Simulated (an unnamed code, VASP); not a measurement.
ScAuSe2 in VASP and in the unnamed code

```
CELL_PARAMETERS angstrom
1.87790 1.08421 6.61506
-1.87790 1.08421 6.61506
0.00000 -2.16841 6.61506
ATOMIC_POSITIONS crystal
Sc 0.50000 0.50000 0.50000
Se 0.23958 0.23958 0.23958
Se 0.76042 0.76042 0.76042
Au 0.00000 0.00000 0.00000
```

Alike in both runs: task relaxation of cell and atoms; functional PBEsol; k mesh 6 × 6 × 6; occupations gaussian, width 0.1 eV; no spin polarisation.

|  | VASP | unnamed code |
| --- | --- | --- |
| version | VASP 6.6.1 | unnamed code |
| potentials or method | VASP PAW PBE potentials, release 64 (Sc_sv, Se, Au), cutoff 600 eV | scalar-relativistic, plane waves, PAW |
| valence electrons in the cell | 34 | 62 |

|  | VASP | unnamed code | unnamed code less VASP |
| --- | --- | --- | --- |
| gap on the k mesh at the Fermi level, each at its own relaxed structure (eV) | 0.40 | 0.41 | +0.019 |
| relaxed volume (Å³/atom) | 20.96 | 20.97 | +0.013 |
| relaxed cell length with the largest relative difference (Å) | 6.518 | 6.523 | +0.0051 |

VASP's potentials were made for PBE, not for PBEsol. VASP's potentials hold 34 valence electrons a cell and the unnamed code's 62, so a difference there can come from the potentials and not from the codes.

Neither program's run includes spin-orbit coupling.
